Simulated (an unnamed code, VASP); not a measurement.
Two plane-wave programs on MgO

```
CELL_PARAMETERS angstrom
-0.22191 1.99721 1.99721
1.99721 -0.22191 1.99721
1.99721 1.99721 -0.22191
ATOMIC_POSITIONS crystal
Mg 0.00000 0.00000 0.00000
O 0.50000 0.50000 0.50000
```

Alike in both runs: task single point; functional r2SCAN; k mesh 10 × 10 × 10; occupations gaussian, width 0.05 eV; no spin polarisation.

|  | VASP | unnamed code |
| --- | --- | --- |
| version | VASP 6.6.1 | unnamed code |
| potentials or method | VASP PAW PBE potentials, release 64 (Mg_sv, O) | scalar-relativistic, plane waves, PAW |
| plane-wave cutoff (eV) | 920 | 500 |
| valence electrons in the cell | 16 | 16 |

```csv
,VASP,unnamed code,unnamed code less VASP
gap on the k mesh at the Fermi level (eV),4.73,4.71,-0.017
least direct gap on the mesh (eV),4.73,4.71,-0.017
pressure (GPa),0.5,0.1,-0.38
"traceless stress, the component that is largest in VASP (GPa)",12.72,12.72,-0.008
```

VASP's potentials were made for PBE, not for r2SCAN.

Time and hardware:

- unnamed code: 3.7 s of wall time on 1 thread of an Arm Neoverse V1, started by `dft run input.yaml --threads 1 --pin off --max-ram 2560MiB --backend cpu --events-out ev --progress --plain --runs-dir out`.

Each time is that of a single run on a host shared with other jobs, which can slow it. A run may also have computed things that aren't shown. The unnamed code was a development build. These times show the scale of the cost.
